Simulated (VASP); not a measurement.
# Al2Si in VASP: a series of runs

Al2Si is run at these levels: PBE; tasks: single point.

Program: VASP 6.6.1. These are calculated values, not measurements. Logs are shortened: lines on timing, memory, paths and dates and some standing lists are left out, and cuts for length are marked.

### Step 1. The cell of the first run

The typed cell holds 6 atoms: a = 4.782 Å, b = 3.942 Å, c = 7.315 Å, α = 74.34°, β = 64.78°, γ = 65.65°.

### Step 2. Single point, PBE

The input, INCAR:

```
SYSTEM = Al2Si
PREC = Accurate
ENCUT = 520
EDIFF = 1E-7
ISMEAR = 0
SIGMA = 0.2
LREAL = .False.
LASPH = .True.
NELM = 60
ALGO = Fast
ISIF = 2
LWAVE = .False.
LCHARG = .False.
GGA = PE
NBANDS = 19
```

The input, KPOINTS:

```
Automatic mesh
0
Gamma
  6 6 6
  0 0 0
```

The input, POSCAR:

```
Al2Si
1.0
   -0.5646136589      3.3475861024      3.3682828027
    2.7852243759      2.7901706108      0.0014054041
   -3.3354906130      6.1207507145     -2.2168117212
Al Si
4 2
Direct
    0.2137423782      0.0630406991      0.6421708946
    0.7154271308      0.5794351403      0.1438319072
    0.7404841328      0.7446837266      0.7494132051
    0.2447230855      0.2645717204      0.2470755377
    0.2915245674      0.4165786556      0.8581306957
    0.7940987055      0.9316900579      0.3593777599
```

Potentials or basis: VASP PAW PBE potentials, release 64 (Al, Si).

Started as:

```bash
cat potpaw_PBE.64/Al/POTCAR potpaw_PBE.64/Si/POTCAR > POTCAR
mpirun -np 1 vasp_std > vasp.out
```

OUTCAR:

```text
SYSTEM = Al2Si
   PREC = Accurate
   ENCUT = 520
   EDIFF = 1E-7
   ISMEAR = 0
   LREAL = .False.
   LASPH = .True.
   NELM = 60
   ISIF = 2
   GGA = PE

 ion  position               nearest neighbor table
   1  0.214  0.063  0.642-   5 2.58   5 2.59   6 2.60   3 2.66   4 2.74   3 2.75   3 2.76
   2  0.715  0.579  0.144-   6 2.58   6 2.59   5 2.59   4 2.66   3 2.74   4 2.74   4 2.75
   3  0.740  0.745  0.749-   1 2.66   6 2.67   5 2.68   5 2.69   2 2.74   1 2.75   1 2.76   5 2.77

   4  0.245  0.265  0.247-   2 2.66   5 2.67   6 2.69   6 2.70   1 2.74   2 2.74   2 2.75   6 2.78

   5  0.292  0.417  0.858-   1 2.58   1 2.59   2 2.59   4 2.67   3 2.68   3 2.69   3 2.77
   6  0.794  0.932  0.359-   2 2.58   2 2.59   1 2.60   3 2.67   4 2.69   4 2.70   4 2.78

  LATTYP: Found a triclinic cell.
 ALAT       =     4.7820487562
 B/A-ratio  =     0.8244168150
 C/A-ratio  =     1.4269192513
 COS(alpha) =     0.0004549603
 COS(beta)  =     0.2444482072
 COS(gamma) =     0.4121431643

  Lattice vectors:

 A1 = (  -3.3498380348,   0.5574154916,   3.3668773986)
 A2 = (  -2.7852243759,  -2.7901706108,  -0.0014054041)
 A3 = (   2.7708769541,  -2.7731646121,   5.5850945239)

Analysis of symmetry for initial positions (statically):
=====================================================================
 Subroutine PRICEL returns:
 Original cell was already a primitive cell.

 Routine SETGRP: Setting up the symmetry group for a
 triclinic supercell.

 Subroutine GETGRP returns: Found  1 space group operations
 (whereof  1 operations were pure point group operations)
 out of a pool of  2 trial point group operations.

The static configuration has the point symmetry C_1 .

Analysis of symmetry for dynamics (positions and initial velocities):
=====================================================================
 Subroutine PRICEL returns:
 Original cell was already a primitive cell.

 Routine SETGRP: Setting up the symmetry group for a
 triclinic supercell.

 Subroutine GETGRP returns: Found  1 space group operations
 (whereof  1 operations were pure point group operations)
 out of a pool of  2 trial point group operations.

The dynamic configuration has the point symmetry C_1 .

 Subroutine INISYM returns: Found  1 space group operations
 (whereof  1 operations are pure point group operations),
 and found     1 'primitive' translations

----------------------------------------------------------------------------------------

                                     Primitive cell

  volume of cell :     112.9191

  direct lattice vectors                    reciprocal lattice vectors
    -0.564613659  3.347586102  3.368282803    -0.054852415  0.054637618  0.233390571
     2.785224376  2.790170611  0.001405404     0.248296248  0.110579330 -0.068278820
    -3.335490613  6.120750714 -2.216811721    -0.083186807  0.083087957 -0.096521734

  length of vectors
     4.782305964  3.942401405  7.314597812     0.245896758  0.280251338  0.152118700

  position of ions in fractional coordinates (direct lattice)
     0.213742378  0.063040699  0.642170895
     0.715427131  0.579435140  0.143831907
     0.740484133  0.744683727  0.749413205
     0.244723085  0.264571720  0.247075538
     0.291524567  0.416578656  0.858130696
     0.794098705  0.931690058  0.359377760

  ion indices of the primitive-cell ions
   primitive index   ion index
                 1           1
                 2           2
                 3           3
                 4           4
                 5           5
                 6           6

----------------------------------------------------------------------------------------

 KPOINTS: Automatic mesh

Automatic generation of k-mesh.
 Grid dimensions read from file:
 generate k-points for:    6    6    6

 Generating k-lattice:

  Cartesian coordinates                     Fractional coordinates (reciprocal lattice)
    -0.009142069  0.009106270  0.038898429     0.166666667  0.000000000  0.000000000
     0.041382708  0.018429888 -0.011379803     0.000000000  0.166666667  0.000000000
    -0.013864468  0.013847993 -0.016086956    -0.000000000 -0.000000000  0.166666667

  Length of vectors
     0.040982793  0.046708556  0.025353117

  Shift w.r.t. Gamma in fractional coordinates (k-lattice)
     0.000000000  0.000000000  0.000000000

 Subroutine IBZKPT returns following result:
 ===========================================

 Found    112 irreducible k-points:

 Following reciprocal coordinates:
            Coordinates               Weight
  0.000000  0.000000  0.000000      1.000000
  0.166667  0.000000 -0.000000      2.000000
  0.333333  0.000000  0.000000      2.000000
  0.500000  0.000000  0.000000      1.000000
 -0.000000  0.166667  0.000000      2.000000
  0.166667  0.166667  0.000000      2.000000
[... 16 lines left out ...]
  0.333333 -0.000000  0.166667      2.000000
  0.500000  0.000000  0.166667      2.000000
 [... further k-points ...]
   k-points           NKPTS =    112   k-points in BZ     NKDIM =    112   number of bands    NBANDS=     19
   number of dos      NEDOS =    301   number of ions     NIONS =      6
   total plane-waves  NPLWV =  58320
   dimension x,y,z NGX =    36 NGY =   30 NGZ =   54
   dimension x,y,z NGXF=    72 NGYF=   60 NGZF=  108
   ions per type =               4   2
   NGX,Y,Z   is equivalent  to a cutoff of  12.51, 12.65, 12.27 a.u.
   NGXF,Y,Z  is equivalent  to a cutoff of  25.03, 25.30, 24.55 a.u.
 SYSTEM =  Al2Si
   PREC   = accura    normal or accurate (medium, high low for compatibility)
   ISTART =      0    job   : 0-new  1-cont  2-samecut
   ICHARG =      2    charge: 1-file 2-atom 10-const
   ISPIN  =      1    spin polarized calculation?
   LNONCOLLINEAR =      F non collinear calculations
   LSORBIT =      F    spin-orbit coupling
   LASPH  =      T    aspherical Exc in radial PAW
   ENCUT  =  520.0 eV  38.22 Ry    6.18 a.u.   8.89  7.33 13.60*2*pi/ulx,y,z
   NELM   =     60;   NELMIN=  2; NELMDL= -5     # of ELM steps
   EDIFF  = 0.1E-06   stopping-criterion for ELM
   LREAL  =      F    real-space projection
   EDIFFG = 0.1E-05   stopping-criterion for IOM
   NSW    =      0    number of steps for IOM
   IBRION =     -1    ionic relax: 0-MD 1-quasi-New 2-CG
   NFREE  =      0    steps in history (QN), initial steepest desc. (CG)
   ISIF   =      2    stress and relaxation
   ISYM   =      2    0-nonsym 1-usesym 2-fastsym
   POTIM  = 0.5000    time-step for ionic-motion
   TEBEG  =    0.0;   TEEND  =   0.0 temperature during run
   PSTRESS=    0.0 pullay stress
   NELECT =      20.0000    total number of electrons
   NUPDOWN=      -1.0000    fix difference up-down
   EMIN   =  10.00;   EMAX   =-10.00  energy-range for DOS
   EFERMI =   0.00;   METHOD = LEGACY
   ISMEAR =     0;   SIGMA  =   0.20  broadening in eV -4-tet -1-fermi 0-gaus
   EFERMI_NEDOS =   21; number of points for ismear=-14 and -15
   IALGO  =     68    algorithm
   IMIX   =      4    mixing-type and parameters
     AMIX     =   0.40;   BMIX     =  1.00
     AMIX_MAG =   1.60;   BMIX_MAG =  1.00
  volume/ion in A,a.u.               =      18.82       127.00
  Fermi-wavevector in a.u.,A,eV,Ry     =   0.919381  1.737379 11.500489  0.845262
  Thomas-Fermi vector in A             =   2.044569
   LORBIT       =      0    0 simple, 1 ext, 2 COOP (PROOUT), +10 PAW based schemes
   GGA     = PE    functional components
   LHFCALC =     F    Hartree Fock is set to
   AEXX    =    0.0000 exact exchange contribution
   IVDW    =     0    specifies the selected vdW correction
   LEPSILON=     F    determine dielectric tensor
   LRPA    =     F    only Hartree local field effects (RPA)
 non-spin polarized calculation
 RMM-DIIS sequential band-by-band and
 Gauss-broadening in eV      SIGMA  =   0.20
  energy-cutoff  :      520.00
  volume of cell :      112.92
 maximum number of plane-waves:      3072
   NGX = 17   NGY = 15   NGZ = 27

 number of electron      20.0000000 magnetization

 Free energy of the ion-electron system (eV)
  ---------------------------------------------------
  ext. energy  EPLUGINS =         0.00000000
  ---------------------------------------------------
  free energy    TOTEN  =       -24.71117046 eV

  energy without entropy =      -24.67875308  energy(sigma->0) =      -24.69496177

 E-fermi :   6.5427     XC(G=0):  -9.6768

 val. band max:        6.5385105903   @ k =   0.3333   0.3333   0.0000
 cond. band min:       6.5638696438   @ k =   0.0000  -0.0000   0.3333
 fundamental gap:      0.0253590535
 Fermi energy:         6.5427487427

 k-point     1 :       0.0000    0.0000    0.0000
  band No.  band energies     occupation
      1      -4.6384      2.00000
      2      -2.2523      2.00000
      3      -0.4139      2.00000
      4       3.2974      2.00000
      5       3.4360      2.00000
      6       3.7940      2.00000
[... 11 lines left out ...]
     18      10.8811      0.00000
     19      10.9196      0.00000

 k-point     2 :       0.1667    0.0000   -0.0000
  band No.  band energies     occupation
      1      -4.4149      2.00000
      2      -2.2619      2.00000
      3      -0.0310      2.00000
      4       1.6445      2.00000
      5       1.6535      2.00000
      6       4.9704      2.00000
[... 11 lines left out ...]
     18      10.2381      0.00000
     19      11.0145      0.00000

 k-point     3 :       0.3333    0.0000    0.0000
  band No.  band energies     occupation
      1      -3.7668      2.00000
      2      -2.2811      2.00000
      3      -0.1938      2.00000
      4       0.2339      2.00000
      5       1.1342      2.00000
      6       4.2307      2.00000
[... 11 lines left out ...]
     18      11.7551      0.00000
     19      11.9010      0.00000

 k-point     4 :       0.5000    0.0000    0.0000
  band No.  band energies     occupation
      1      -2.8394      2.00000
      2      -2.8320      2.00000
      3      -0.5897      2.00000
      4      -0.5809      2.00000
      5       2.5760      2.00000
      6       2.5819      2.00000
[... 407 lines left out ...]
     18      10.2250      0.00000
     19      10.2887      0.00000

 k-point    23 :       0.3333   -0.0000    0.1667
  band No.  band energies     occupation
      1      -3.8917      2.00000
      2      -1.8344      2.00000
      3      -0.2883      2.00000
      4       0.1139      2.00000
      5       0.6501      2.00000
      6       4.4260      2.00000
[... 11 lines left out ...]
     18      11.3704      0.00000
     19      11.9158      0.00000

 k-point    24 :       0.5000    0.0000    0.1667
  band No.  band energies     occupation
      1      -3.1133      2.00000
      2      -2.4434      2.00000
      3      -1.1334      2.00000
      4       0.0633      2.00000
      5       1.5704      2.00000
      6       3.8118      2.00000
[... 11 lines left out ...]
     18      12.2240      0.00000
     19      12.5229      0.00000

 [... further k-points ...]
[... 5 lines left out ...]
  --------------------------------------------------------------------------------------
  -------------------------------------------------------------------------------------
  Total       -0.0372468     -0.0517873     -0.0530256      0.0344541     -0.0141023      0.0285010
  in kB       -0.5284838     -0.7347953     -0.7523652      0.4888591     -0.2000929      0.4043923
  external PRESSURE =      -0.6718814 kB  Pullay stress =       0.0000000 kB

 VOLUME and BASIS-vectors are now :
 -----------------------------------------------------------------------------
  energy-cutoff  :      520.00
  volume of cell :      112.92
      direct lattice vectors                 reciprocal lattice vectors
    -0.564613659  3.347586102  3.368282803    -0.054852415  0.054637618  0.233390571
     2.785224376  2.790170611  0.001405404     0.248296248  0.110579330 -0.068278820
    -3.335490613  6.120750714 -2.216811721    -0.083186807  0.083087957 -0.096521734

 POSITION                                       TOTAL-FORCE (eV/Angst)
 -----------------------------------------------------------------------------------
     -2.08705      4.82198     -0.70354        -0.002461      0.004751      0.002245
      0.73017      4.89204      2.09173        -0.002245      0.000335      0.003143
     -0.84364      9.14360      0.83390         0.001680     -0.000350     -0.000436
     -0.22540      3.06972      0.27695        -0.001819     -0.002341     -0.001228
     -1.86662      7.39063     -0.91979         0.002869      0.000506     -0.003056
      0.94791      7.45755      1.87939         0.001975     -0.002900     -0.000668
 -----------------------------------------------------------------------------------
    total drift:                                0.000100     -0.000079     -0.000048

  FREE ENERGIE OF THE ION-ELECTRON SYSTEM (eV)
  ---------------------------------------------------
  free  energy   TOTEN  =       -24.7111704558 eV

  energy  without entropy=      -24.6787530773  energy(sigma->0) =      -24.69496177
```

It took 2.8 min on 1 thread of AMD EPYC 9R45 (Zen 5), shared host; peak memory 0.32 GiB.

Results:

```
Free energy            : -24.7112 eV
Pressure               : -0.1 GPa
Largest force          : 0.006 eV/Å
Band gap on the k mesh : zero (bands 10 and 11 overlap by 2.44 eV)
```

Forces in eV/Å, atoms in the order of the input:
```
Al  -0.002  0.005  0.002
Al  -0.002  0.000  0.003
Al   0.002  0.000  0.000
Al  -0.002 -0.002 -0.001
Si   0.003  0.001 -0.003
Si   0.002 -0.003 -0.001
```

### Step 3. Single point, PBE

The input, INCAR:

```
PREC = Accurate ; ENCUT = 520
EDIFF = 1E-7 ; ISMEAR = 0
SIGMA = 0.1 ; LREAL = False
LASPH = True ; NELM = 100
ALGO = Fast ; ISIF = 2
LWAVE = False ; LCHARG = False
GGA = PE ; NBANDS = 19
```

The input, KPOINTS:

```
Automatic mesh
0
Gamma
  10 10 6
```

The input, POSCAR:

```
Al2Si
1.0
    4.3696288292     -1.9710200861      0.0261164396
    4.3696288292      1.9710200861      0.0261164396
   -1.7952203028      0.0000000000      6.5546771638
Al Si
4 2
Direct
    0.5730562691      0.0712712860      0.3563010465
    0.0712712860      0.5730562691      0.8563010465
    0.2576679298      0.7554113026      0.2517963151
    0.7554113026      0.2576679298      0.7517963151
    0.9269208006      0.4254420749      0.1421878430
    0.4254420749      0.9269208006      0.6421878430
```

Potentials or basis: VASP PAW PBE potentials, release 64 (Al, Si).

Started as:

```bash
cat potpaw_PBE.64/Al/POTCAR potpaw_PBE.64/Si/POTCAR > POTCAR
mpirun -np 1 vasp_std > vasp.out
```

It took 4.7 min on 1 thread of AMD EPYC 9R45 (Zen 5), shared host; peak memory 0.42 GiB.

Results (log left out):

| Item | Value |
| --- | --- |
| Free energy | -24.7272 eV |
| Pressure | 0.0 GPa |
| Largest force | 0.010 eV/Å |
| Band gap on the k mesh | zero (bands 10 and 11 overlap by 2.60 eV) |

Forces on the atoms (eV/Å):
```
Al  -0.002  0.001  0.005
Al  -0.002 -0.001  0.005
Al  -0.003  0.003  0.002
Al  -0.003 -0.003  0.002
Si   0.005 -0.004 -0.008
Si   0.005  0.004 -0.008
```

Levels at points of the mesh, in eV from the Fermi level:
```tsv
k point	band 6	band 7	band 8	band 9	band 10	band 11	band 12	band 13	band 14	band 15
(0.00, 0.00, 0.00)	-2.79	-1.84	-1.30	-0.11	-0.06	0.55	0.65	1.86	1.89	2.39
(0.50, 0.00, 0.00)	-4.46	-3.23	-3.23	-2.36	-2.36	1.16	1.16	3.09	3.09	4.00
(0.50, 0.50, 0.00)	-3.66	-2.41	-0.59	-0.53	0.21	1.33	2.43	2.46	3.76	4.57
(0.00, 0.00, 0.50)	-3.37	-1.24	-1.24	-0.86	-0.86	0.19	0.19	1.41	1.41	2.54
(0.50, 0.00, 0.50)	-3.68	-3.07	-2.36	-1.86	-1.25	0.27	0.60	0.68	1.92	3.60
(0.50, 0.50, 0.50)	-3.87	-1.75	-1.75	-0.13	-0.13	1.45	1.45	4.25	4.25	4.44
```

The gap in the log of VASP goes by the Fermi energy; the results here count the filled bands.